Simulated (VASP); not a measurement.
Here is a VASP 6.6.1 calculation.

Contents of INCAR:

```
SYSTEM = Al
PREC     = Accurate       ! precision mode
ENCUT    = 400            ! plane-wave cutoff, eV
EDIFF    = 1E-6           ! SCF threshold, eV
ISMEAR   = -1             ! smearing method
SIGMA    = 0.1551         ! smearing width, eV
LREAL    = .FALSE.        ! projectors in reciprocal space
LASPH    = .TRUE.         ! aspherical terms in the spheres
NELM     = 120            ! most SCF steps
ALGO     = Normal         ! electronic algorithm
ISIF     = 2              ! what is computed and relaxed
LWAVE    = .FALSE.        ! write WAVECAR
LCHARG   = .TRUE.         ! write CHGCAR
GGA      = PE             ! functional
LELF     = .TRUE.         ! ELF
LVHAR    = .TRUE.       
NBANDS   = 54             ! bands
ISYM     = 0            
GGA_COMPAT= .FALSE.
```

File KPOINTS:

```
Automatic mesh
0
Gamma
  1 1 1
  0.25 0.25 0.25
```

Contents of POSCAR:

```
Al
1.0
    7.8492690000      0.0253920000      0.3068690000
    0.0253920000      7.8462400000      0.0076520000
    0.3068690000      0.0076520000      7.3433480000
Al
24
Direct
   -0.1060794374      0.7962444984      0.2374720125
    0.1290638483      0.5446081688      0.7109791017
    0.6642897221      0.3561963209      0.5340478843
    0.8248894497      0.6342284402      0.6089715323
    0.7350399609      0.0033775315      0.4222350864
    0.8652229541      0.8374815026      0.8519855642
    0.2567048853      0.2191436877      0.2136410178
    0.6000192021      0.1687407410      0.1251909215
    0.0020271231      0.4324006503      0.4107747868
    0.9481357242      0.2057790468      0.0767314741
    1.0000637403      0.1248650879      0.7411048710
    0.3172305261      0.8077559472      0.7596522509
    0.2009271881      0.8778742885      0.1222817141
    0.5184138887      0.8124207132      0.0829244651
    0.4949247529      0.7353221386      0.4631330629
    0.3509479107      0.1526317962      0.9236834516
    0.6526469550      1.0359452437      0.7599293713
    0.4348768877      0.4705683291      0.9585153768
    0.7381972047      0.5390254634      0.1975358568
    0.7516168994      0.3560567690      0.8460638836
    0.0965388244      0.5324225092      0.0312202459
    0.4223931666      0.0860435177      0.4809856793
    0.0989200404      0.9022805479      0.5075139099
    0.3300744844      0.5193414000      0.3208941443
```

Potentials or basis: VASP PAW PBE potentials, release 64 (Al).

Command:

```sh
$ cat potpaw_PBE.64/Al/POTCAR > POTCAR
$ mpirun -np 1 vasp_std > vasp.out
```

Task: What does it give for the largest force?

Result: 4.442 eV/Å.

Task: Estimate the pressure.

Result: 2.7 GPa.

Stress tensor (GPa, compression positive):
```
 1.03  7.03  1.58
 7.03 -0.89  8.56
 1.58  8.56  7.92
```

Caveat: the k points lie up to 0.86 Å⁻¹ apart, too coarse for converged energies, forces and pressures; the atoms stand as in a frame of molecular dynamics.

Timing: the PBE single point behind this (24 atoms in its input) took 41 s on one MPI rank of Intel Xeon 8481C. The host was shared, so the time is rough.
